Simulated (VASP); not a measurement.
# ZnO (P6_3mc) in VASP: further runs

The runs below take ZnO through single point, with revPBE+D4, PBE, PBEsol.

Program: VASP 6.6.1. These are calculated values, not measurements. Logs are shortened: lines on timing, memory, paths and dates and some standing lists are left out, and cuts for length are marked.

**What was measured.**

From “Electronic structure of alkaline earth and post-transition metal oxides”, 2009, arxiv:0908.1581, for a bulk crystal of ZnO: band gap 3.37 eV.

The runs below are set against these values where they give the same quantity.

### Step 1. The cell of the first run

The structure is hexagonal, space group P6_3mc (No. 186). Conventional cell: a = 3.249 Å, b = 3.249 Å, c = 5.247 Å, α = 90.00°, β = 90.00°, γ = 120.00°. Zn (site symmetry 3m) has 4 O at 1.98 to 1.99 Å within 2.6 Å. O (site symmetry 3m) has 4 Zn at 1.98 to 1.99 Å within 2.6 Å.

### Step 2. Single point, revPBE+D4

The input, INCAR:

```
PREC = Accurate ; ENCUT = 1340
EDIFF = 1E-6 ; ISMEAR = -1
SIGMA = 0.05 ; LREAL = False
LASPH = True ; NELM = 120
ALGO = Normal ; ISIF = 2
LWAVE = False ; LCHARG = False
GGA = RE ; IVDW = 13
NBANDS = 26 ; GGA_COMPAT = False
```

The input, KPOINTS:

```
regular mesh
0
Gamma
  7 7 4
```

The input, POSCAR:

```
ZnO
1.0
    3.2490120010      0.0000000000      0.0000000000
   -1.6245060005      2.8137269301      0.0000000000
    0.0000000000      0.0000000000      5.2469514877
Zn O
2 2
Direct
    0.6666666667      0.3333333333      0.0000978525
    0.3333333333      0.6666666667      0.5000978525
    0.3333333333      0.6666666667      0.8789121475
    0.6666666667      0.3333333333      0.3789121475
```

Potentials or basis: VASP PAW PBE potentials, release 64 (Zn, O_h).

On the command line:

```sh
> cat potpaw_PBE.64/Zn/POTCAR potpaw_PBE.64/O_h/POTCAR > POTCAR
> mpirun -np 1 vasp_std > vasp.out
```

OUTCAR:

```text
PREC = Accurate
   ENCUT = 1340
   EDIFF = 1E-6
   ISMEAR = -1
   LREAL = False
   LASPH = True
   NELM = 120
   ISIF = 2
   GGA = RE
   IVDW = 13

 ion  position               nearest neighbor table
   1  0.667  0.333  0.000-   3 1.98   3 1.98   3 1.98   4 1.99
   2  0.333  0.667  0.500-   4 1.98   4 1.98   4 1.98   3 1.99
   3  0.333  0.667  0.879-   1 1.98   1 1.98   1 1.98   2 1.99
   4  0.667  0.333  0.379-   2 1.98   2 1.98   2 1.98   1 1.99

  LATTYP: Found a hexagonal cell.
 ALAT       =     3.2490120010
 C/A-ratio  =     1.6149375521

  Lattice vectors:

 A1 = (   3.2490120010,   0.0000000000,   0.0000000000)
 A2 = (  -1.6245060005,   2.8137269301,   0.0000000000)
 A3 = (   0.0000000000,   0.0000000000,   5.2469514877)

Analysis of symmetry for initial positions (statically):
=====================================================================
 Subroutine PRICEL returns:
 Original cell was already a primitive cell.

 Routine SETGRP: Setting up the symmetry group for a
 hexagonal supercell.

 Subroutine GETGRP returns: Found 12 space group operations
 (whereof  6 operations were pure point group operations)
 out of a pool of 24 trial point group operations.

The static configuration has the point symmetry C_3v.
 The point group associated with its full space group is C_6v.

Analysis of symmetry for dynamics (positions and initial velocities):
=====================================================================
 Subroutine PRICEL returns:
 Original cell was already a primitive cell.

 Routine SETGRP: Setting up the symmetry group for a
 hexagonal supercell.

 Subroutine GETGRP returns: Found 12 space group operations
 (whereof  6 operations were pure point group operations)
 out of a pool of 24 trial point group operations.

The dynamic configuration has the point symmetry C_3v.
 The point group associated with its full space group is C_6v.

 Subroutine INISYM returns: Found 12 space group operations
 (whereof  6 operations are pure point group operations),
 and found     1 'primitive' translations

----------------------------------------------------------------------------------------

                                     Primitive cell

  volume of cell :      47.9668

  direct lattice vectors                    reciprocal lattice vectors
     3.249012001  0.000000000  0.000000000     0.307785875  0.177700257  0.000000000
    -1.624506001  2.813726930  0.000000000     0.000000000  0.355400515  0.000000000
     0.000000000  0.000000000  5.246951488     0.000000000  0.000000000  0.190586858

  length of vectors
     3.249012001  3.249012001  5.246951488     0.355400515  0.355400515  0.190586858

  position of ions in fractional coordinates (direct lattice)
     0.666666667  0.333333333  0.000097852
     0.333333333  0.666666667  0.500097852
     0.333333333  0.666666667  0.878912148
     0.666666667  0.333333333  0.378912148

  ion indices of the primitive-cell ions
   primitive index   ion index
                 1           1
                 2           2
                 3           3
                 4           4

----------------------------------------------------------------------------------------

 KPOINTS: regular mesh

Automatic generation of k-mesh.
 Grid dimensions read from file:
 generate k-points for:    7    7    4

 Generating k-lattice:

  Cartesian coordinates                     Fractional coordinates (reciprocal lattice)
     0.043969411  0.025385751  0.000000000     0.142857143  0.000000000  0.000000000
     0.000000000  0.050771502  0.000000000     0.000000000  0.142857143  0.000000000
     0.000000000  0.000000000  0.047646715     0.000000000  0.000000000  0.250000000

  Length of vectors
     0.050771502  0.050771502  0.047646715

  Shift w.r.t. Gamma in fractional coordinates (k-lattice)
     0.000000000  0.000000000  0.000000000

 Subroutine IBZKPT returns following result:
 ===========================================

 Found     24 irreducible k-points:

 Following reciprocal coordinates:
            Coordinates               Weight
  0.000000  0.000000  0.000000      1.000000
  0.142857  0.000000  0.000000      6.000000
  0.285714  0.000000  0.000000      6.000000
  0.428571  0.000000  0.000000      6.000000
  0.142857  0.142857  0.000000      6.000000
  0.285714  0.142857  0.000000     12.000000
[... 16 lines left out ...]
  0.428571  0.142857  0.500000      6.000000
  0.285714  0.285714  0.500000      6.000000
   k-points           NKPTS =     24   k-points in BZ     NKDIM =     24   number of bands    NBANDS=     26
   number of dos      NEDOS =    301   number of ions     NIONS =      4
   total plane-waves  NPLWV = 102400
   dimension x,y,z NGX =    40 NGY =   40 NGZ =   64
   dimension x,y,z NGXF=    80 NGYF=   80 NGZF=  128
   ions per type =               2   2
   NGX,Y,Z   is equivalent  to a cutoff of  20.47, 20.47, 20.28 a.u.
   NGXF,Y,Z  is equivalent  to a cutoff of  40.93, 40.93, 40.56 a.u.
 SYSTEM =  unknown system
   PREC   = accura    normal or accurate (medium, high low for compatibility)
   ISTART =      0    job   : 0-new  1-cont  2-samecut
   ICHARG =      2    charge: 1-file 2-atom 10-const
   ISPIN  =      1    spin polarized calculation?
   LNONCOLLINEAR =      F non collinear calculations
   LSORBIT =      F    spin-orbit coupling
   LASPH  =      T    aspherical Exc in radial PAW
   ENCUT  = 1340.0 eV  98.49 Ry    9.92 a.u.   9.70  9.70 15.66*2*pi/ulx,y,z
   NELM   =    120;   NELMIN=  2; NELMDL= -5     # of ELM steps
   EDIFF  = 0.1E-05   stopping-criterion for ELM
   LREAL  =      F    real-space projection
   EDIFFG = 0.1E-04   stopping-criterion for IOM
   NSW    =      0    number of steps for IOM
   IBRION =     -1    ionic relax: 0-MD 1-quasi-New 2-CG
   NFREE  =      0    steps in history (QN), initial steepest desc. (CG)
   ISIF   =      2    stress and relaxation
   ISYM   =      2    0-nonsym 1-usesym 2-fastsym
   POTIM  = 0.5000    time-step for ionic-motion
   TEBEG  =    0.0;   TEEND  =   0.0 temperature during run
   PSTRESS=    0.0 pullay stress
   NELECT =      36.0000    total number of electrons
   NUPDOWN=      -1.0000    fix difference up-down
   EMIN   =  10.00;   EMAX   =-10.00  energy-range for DOS
   EFERMI =   0.00;   METHOD = LEGACY
   ISMEAR =    -1;   SIGMA  =   0.05  broadening in eV -4-tet -1-fermi 0-gaus
   EFERMI_NEDOS =   21; number of points for ismear=-14 and -15
   IALGO  =     38    algorithm
   IMIX   =      4    mixing-type and parameters
     AMIX     =   0.40;   BMIX     =  1.00
     AMIX_MAG =   1.60;   BMIX_MAG =  1.00
  volume/ion in A,a.u.               =      11.99        80.92
  Fermi-wavevector in a.u.,A,eV,Ry     =   1.487746  2.811433 30.114988  2.213389
  Thomas-Fermi vector in A             =   2.600868
   LORBIT       =      0    0 simple, 1 ext, 2 COOP (PROOUT), +10 PAW based schemes
   GGA     = RE    functional components
   LHFCALC =     F    Hartree Fock is set to
   AEXX    =    0.0000 exact exchange contribution
   IVDW    =    13    specifies the selected vdW correction
   LEPSILON=     F    determine dielectric tensor
   LRPA    =     F    only Hartree local field effects (RPA)
 non-spin polarized calculation
  energy-cutoff  :     1340.00
  volume of cell :       47.97
 maximum number of plane-waves:      5384
 NGX is ok and might be reduce to    40

 number of electron      36.0000002 magnetization

 Free energy of the ion-electron system (eV)
  ---------------------------------------------------
  ext. energy  EPLUGINS =         0.00000000
  ---------------------------------------------------
  free energy    TOTEN  =       -16.51221267 eV

  energy without entropy =      -16.51220851  energy(sigma->0) =      -16.51221059

 E-fermi :   2.0372     XC(G=0): -10.6829

 val. band max:        1.5912454023   @ k =   0.0000   0.0000   0.0000
 cond. band min:       2.4265589146   @ k =   0.0000   0.0000   0.0000
 fundamental gap:      0.8353135123
 Fermi energy:         2.0371691252

 k-point     1 :       0.0000    0.0000    0.0000
  band No.  band energies     occupation
      1     -16.5045      2.00000
      2     -15.8090      2.00000
      3      -4.0588      2.00000
      4      -4.0588      2.00000
      5      -4.0192      2.00000
      6      -3.9751      2.00000
[... 18 lines left out ...]
     25      15.7874      0.00000
     26      15.7874      0.00000

 k-point     2 :       0.1429    0.0000    0.0000
  band No.  band energies     occupation
      1     -16.3981      2.00000
      2     -15.7623      2.00000
      3      -4.1720      2.00000
      4      -3.9978      2.00000
      5      -3.9634      2.00000
      6      -3.8898      2.00000
[... 18 lines left out ...]
     25      15.7611      0.00000
     26      15.9591      0.00000

 k-point     3 :       0.2857    0.0000    0.0000
  band No.  band energies     occupation
      1     -16.1380      2.00000
      2     -15.6685      2.00000
      3      -4.3332      2.00000
      4      -3.9848      2.00000
      5      -3.8797      2.00000
      6      -3.7319      2.00000
[... 18 lines left out ...]
     25      15.0517      0.00000
     26      15.7468      0.00000

 k-point     4 :       0.4286    0.0000    0.0000
  band No.  band energies     occupation
      1     -15.8863      2.00000
      2     -15.6254      2.00000
      3      -4.3116      2.00000
      4      -4.0485      2.00000
      5      -3.8140      2.00000
      6      -3.4858      2.00000
[... 18 lines left out ...]
     25      14.8694      0.00000
     26      15.8348      0.00000
[... 496 lines left out ...]
      1     -15.7842      2.00000
      2     -15.7842      2.00000
      3      -4.3619      2.00000
      4      -4.3619      2.00000
      5      -3.7339      2.00000
      6      -3.7339      2.00000
[... 18 lines left out ...]
     25      15.4575      0.00000
     26      15.4575      0.00000

 k-point    23 :       0.4286    0.1429    0.5000
  band No.  band energies     occupation
      1     -15.7068      2.00000
      2     -15.7068      2.00000
      3      -4.3297      2.00000
      4      -4.3297      2.00000
      5      -3.6682      2.00000
      6      -3.6682      2.00000
[... 18 lines left out ...]
     25      15.8893      0.00000
     26      15.8893      0.00000

 k-point    24 :       0.2857    0.2857    0.5000
  band No.  band energies     occupation
      1     -15.6894      2.00000
      2     -15.6894      2.00000
      3      -4.1536      2.00000
      4      -4.1536      2.00000
      5      -3.7943      2.00000
      6      -3.7943      2.00000
[... 18 lines left out ...]
     25      16.6058      0.00000
     26      16.6058      0.00000

------------------------ aborting loop because EDIFF is reached ----------------------------------------

  DFT-D4 for vdW energy calculation

  Edisp (eV):   -1.83489

  FORCE on cell =-STRESS in cart. coord.  units (eV):
  Direction    XX          YY          ZZ          XY          YZ          ZX
  --------------------------------------------------------------------------------------
  -------------------------------------------------------------------------------------
  Total       0.27248     0.27248     0.27329     0.00000     0.00000     0.00000
  in kB       9.10137     9.10137     9.12844     0.00000     0.00000     0.00000
  external pressure =        9.11 kB  Pullay stress =        0.00 kB

 VOLUME and BASIS-vectors are now :
 -----------------------------------------------------------------------------
  energy-cutoff  :     1340.00
  volume of cell :       47.97
      direct lattice vectors                 reciprocal lattice vectors
     3.249012001  0.000000000  0.000000000     0.307785875  0.177700257  0.000000000
    -1.624506001  2.813726930  0.000000000     0.000000000  0.355400515  0.000000000
     0.000000000  0.000000000  5.246951488     0.000000000  0.000000000  0.190586858

 POSITION                                       TOTAL-FORCE (eV/Angst)
 -----------------------------------------------------------------------------------
      1.62451      0.93791      0.00051         0.000000     -0.000000      0.002182
     -0.00000      1.87582      2.62399        -0.000000     -0.000000      0.002182
     -0.00000      1.87582      4.61161         0.000000      0.000000     -0.002182
      1.62451      0.93791      1.98813        -0.000000     -0.000000     -0.002182
 -----------------------------------------------------------------------------------
    total drift:                                0.000000     -0.000000     -0.000230

  FREE ENERGIE OF THE ION-ELECTRON SYSTEM (eV)
  ---------------------------------------------------
  free  energy   TOTEN  =       -18.3471041654 eV

  energy  without entropy=      -18.3471000072  energy(sigma->0) =      -18.34710209
```

Run time: 4.3 min. Hardware: 1 thread of AMD EPYC 7R43 (Zen 3), shared host; peak memory 0.33 GiB.

Results:

```yaml
Free_energy: -18.3471 eV
Pressure: 0.9 GPa
Band_gap_on_the_k_mesh: 0.84 eV
Dispersion_energy_per_atom: -0.459 eV
```

Forces in eV/Å, atoms in the order of the input:
```
Zn   0.000  0.000  0.002
Zn   0.000  0.000  0.002
O    0.000  0.000 -0.002
O    0.000  0.000 -0.002
```

Caveat: the PAW data sets were made with another functional, which shifts forces and pressure a little.

### Step 3. Single point, PBE

This run uses another cell than the first one, of 11.90 Å³/atom.

The input, INCAR:

```
PREC = Accurate
ENCUT = 1340
EDIFF = 1E-6
ISMEAR = 0
SIGMA = 0.015
LREAL = False
LASPH = True
NELM = 120
ALGO = Normal
ISIF = 2
LWAVE = False
LCHARG = True
GGA = PE
LELF = True
LVHAR = True
NBANDS = 26
GGA_COMPAT = False
```

The input, KPOINTS:

```
Automatic mesh
0
Gamma
  9 9 5
```

The input, POSCAR:

```
ZnO
1.0
    3.2493080000      0.0000000000      0.0000000000
   -1.6246540000      2.8139832727      0.0000000000
    0.0000000000      0.0000000000      5.2057090000
Zn O
2 2
Direct
    0.6666666667      0.3333333333      0.0000000000
    0.3333333333      0.6666666667      0.5000000000
    0.3333333333      0.6666666667      0.8790100000
    0.6666666667      0.3333333333      0.3790100000
```

Potentials or basis: VASP PAW PBE potentials, release 64 (Zn, O_h).

On the command line:

```sh
> cat potpaw_PBE.64/Zn/POTCAR potpaw_PBE.64/O_h/POTCAR > POTCAR
> mpirun -np 1 vasp_std > vasp.out
```

It took 2 min on 1 thread of Intel Xeon 6975P-C (Granite Rapids), shared host; peak memory 0.4 GiB.

It converged, with:

| Quantity | Value |
| --- | --- |
| Free energy | -17.8372 eV |
| Pressure | 5.8 GPa |
| Largest force | 0.074 eV/Å |
| Band gap on the k mesh | 0.79 eV |

Forces on the atoms (eV/Å):
```
Zn   0.000  0.000 -0.074
Zn   0.000  0.000 -0.074
O    0.000  0.000  0.074
O    0.000  0.000  0.074
```

Stress tensor (GPa, compression positive):
```
5.24 0.00 0.00
0.00 5.24 0.00
0.00 0.00 6.99
```

Levels at points of the mesh, in eV from the valence-band top:
| k point | band 15 | band 16 | band 17 | band 18 | band 19 | band 20 | band 21 | band 22 |
| --- | --- | --- | --- | --- | --- | --- | --- | --- |
| (0.00, 0.00, 0.00) | -0.81 | -0.07 | 0.00 | 0.00 | 0.79 | 5.21 | 8.26 | 12.85 |

Caveat: the cell stands under pressure; semilocal functionals underestimate gaps, and a narrow one can read as zero.

### Step 4. Single point, PBE

This run uses another cell than the first one, of 11.90 Å³/atom.

The input, INCAR:

```
PREC = Accurate
ENCUT = 1340
EDIFF = 1E-6
ISMEAR = 0
SIGMA = 0.023
LREAL = F
LASPH = T
NELM = 120
ALGO = Normal
ISIF = 2
LWAVE = F
LCHARG = T
GGA = PE
LELF = T
LVHAR = T
NBANDS = 26
GGA_COMPAT = F
```

The input, KPOINTS:

```
regular mesh
0
Gamma
  9 9 5
```

POSCAR is that of step 3.

On the command line:

```sh
> cat potpaw_PBE.64/Zn/POTCAR potpaw_PBE.64/O_h/POTCAR > POTCAR
> mpirun -np 1 vasp_std > vasp.out
```

Run time: 1.9 min. Hardware: 1 thread of Intel Xeon 6975P-C (Granite Rapids), shared host; peak memory 0.4 GiB.

The run converged. Its results:

| Quantity | Value |
| --- | --- |
| Free energy | -17.8372 eV |
| Pressure | 5.8 GPa |
| Largest force | 0.074 eV/Å |
| Band gap on the k mesh | 0.79 eV |

Forces on the atoms (eV/Å):
```
Zn   0.000  0.000 -0.074
Zn   0.000  0.000 -0.074
O    0.000  0.000  0.074
O    0.000  0.000  0.074
```

Stress tensor (GPa, compression positive):
```
5.24 0.00 0.00
0.00 5.24 0.00
0.00 0.00 6.99
```

Levels at points of the mesh, in eV from the valence-band top:
| k point | band 14 | band 15 | band 16 | band 17 | band 18 | band 19 | band 20 | band 21 | band 22 | band 23 |
| --- | --- | --- | --- | --- | --- | --- | --- | --- | --- | --- |
| (0.00, 0.00, 0.00) | -0.81 | -0.81 | -0.07 | 0.00 | 0.00 | 0.79 | 5.21 | 8.26 | 12.85 | 12.85 |

Caveat: the cell stands under pressure; semilocal functionals underestimate gaps, and a narrow one can read as zero.

### Step 5. Single point, PBEsol

This run uses another cell than the first one, of 11.09 Å³/atom.

The input, INCAR:

```
SYSTEM = ZnO
PREC = Accurate ; ENCUT = 1340
EDIFF = 1E-6 ; ISMEAR = -1
SIGMA = 0.05 ; LREAL = .FALSE.
LASPH = .TRUE. ; NELM = 120
ALGO = Normal ; ISIF = 2
LWAVE = .FALSE. ; LCHARG = .FALSE.
GGA = PS ; NBANDS = 26
GGA_COMPAT = .FALSE.
```

The input, KPOINTS:

```
Automatic mesh
0
G
  9 9 5
  0 0 0
```

The input, POSCAR:

```
ZnO
1.0
    3.1656340210      0.0000000000      0.0000000000
   -1.5828170105      2.7415194813      0.0000000000
    0.0000000000      0.0000000000      5.1108618710
Zn O
2 2
Direct
    0.6666666667      0.3333333333      0.0001036846
    0.3333333333      0.6666666667      0.5001036846
    0.3333333333      0.6666666667      0.8789063154
    0.6666666667      0.3333333333      0.3789063154
```

On the command line:

```sh
> cat potpaw_PBE.64/Zn/POTCAR potpaw_PBE.64/O_h/POTCAR > POTCAR
> mpirun -np 1 vasp_std > vasp.out
```

Run time: 98 s. Hardware: 1 thread of Intel Xeon Platinum 8488C (Sapphire Rapids), shared host; peak memory 0.39 GiB.

Results (log left out):

```
Free energy            : -19.3207 eV
Pressure               : 11.0 GPa
Band gap on the k mesh : 0.78 eV
```

Levels at points of the mesh, in eV from the valence-band top:
| k point | band 15 | band 16 | band 17 | band 18 | band 19 | band 20 | band 21 | band 22 |
| --- | --- | --- | --- | --- | --- | --- | --- | --- |
| (0.00, 0.00, 0.00) | -0.89 | -0.11 | 0.00 | 0.00 | 0.78 | 5.38 | 8.30 | 13.14 |

Caveat: the cell stands under pressure; semilocal functionals underestimate gaps, and a narrow one can read as zero; the PAW data sets were made with another functional, which shifts forces and pressure a little. As with any semilocal functional, this PBEsol gap is likely too small.

### Step 6. The runs side by side

```csv
level,cell,k mesh,smearing,gap on the mesh (eV),pressure (GPa),largest force (eV/Å)
revPBE+D4,"a = 3.249, b = 3.249, c = 5.247 Å, angles 90.0, 90.0, 120.0°, 4 atoms, atomic positions A",7 × 7 × 4,fermi-dirac 0.05 eV,0.84,0.9,-
PBE,"a = 3.249, b = 3.249, c = 5.206 Å, angles 90.0, 90.0, 120.0°, 4 atoms, atomic positions B",9 × 9 × 5,gaussian 0.015 eV,0.79,5.8,0.07
PBE,"a = 3.249, b = 3.249, c = 5.206 Å, angles 90.0, 90.0, 120.0°, 4 atoms, atomic positions B",9 × 9 × 5,gaussian 0.023 eV,0.79,5.8,0.07
PBEsol,"a = 3.166, b = 3.166, c = 5.111 Å, angles 90.0, 90.0, 120.0°, 4 atoms, atomic positions A",9 × 9 × 5,fermi-dirac 0.05 eV,0.78,11.0,-
```

Alike in all rows: task single point; potentials or basis VASP PAW PBE potentials, release 64 (Zn, O_h); no spin polarisation; cutoff (eV) 1340.

Caveats: the cell stands under pressure (at least some runs); semilocal functionals underestimate gaps, and a narrow one can read as zero (at least some runs); the PAW data sets were made with another functional, which shifts forces and pressure a little (at least some runs).

Absolute energies hang on the potentials; compare differences alone.

### Step 7. Against experiment

Step 2. A measured gap of ZnO is 3.37 eV (quoted in “Electronic structure of alkaline earth and post-transition metal oxides”, 2009, arxiv:0908.1581); the calculated 0.84 eV misses it by -2.53 eV. So large a miss can be the level of theory's own, or it may mean another phase, state or a wrong row. The value is that of revPBE+D4, without temperature or zero-point motion. Semilocal functionals fall short of measured gaps as a rule.
